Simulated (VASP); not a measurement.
A run of VASP 6.6.1 is set up as follows.

The input INCAR:

```
ALGO = Normal
EDIFF = 1E-6
ENCUT = 520
GGA = RE
ISIF = 2
ISMEAR = -1
LASPH = T
LCHARG = F
LREAL = F
LWAVE = F
NBANDS = 11
NELM = 100
PREC = Accurate
SIGMA = 0.1
```

File KPOINTS:

```
k-points
0
Gamma
  25 25 25
```

The input POSCAR:

```
Ni
1.0
    0.0000000000      1.6954127464      1.6954127464
    1.6954127464      0.0000000000      1.6954127464
    1.6954127464      1.6954127464      0.0000000000
Ni
1
Direct
    0.0000000000      0.0000000000      0.0000000000
```

Potentials or basis: VASP PAW PBE potentials, release 64 (Ni).

Run with:

```sh
$ cat potpaw_PBE.64/Ni/POTCAR > POTCAR
$ mpirun -np 1 vasp_std > vasp.out
```

(1) Predict the pressure.

(2) What does it give for the band gap on the k mesh?

Answers

(1) 32.5 GPa.

(2) zero (band 5 reaches 11.16 eV, above the bottom of band 6 at 10.02 eV).

Caveat: the PAW data sets were made with another functional, which shifts forces and pressure a little; the run has no spin polarisation.

The revPBE single point behind this took 31 s (wall time) on one MPI rank of Intel Xeon Platinum 8375C (Ice Lake). The host was shared, so the time is rough.
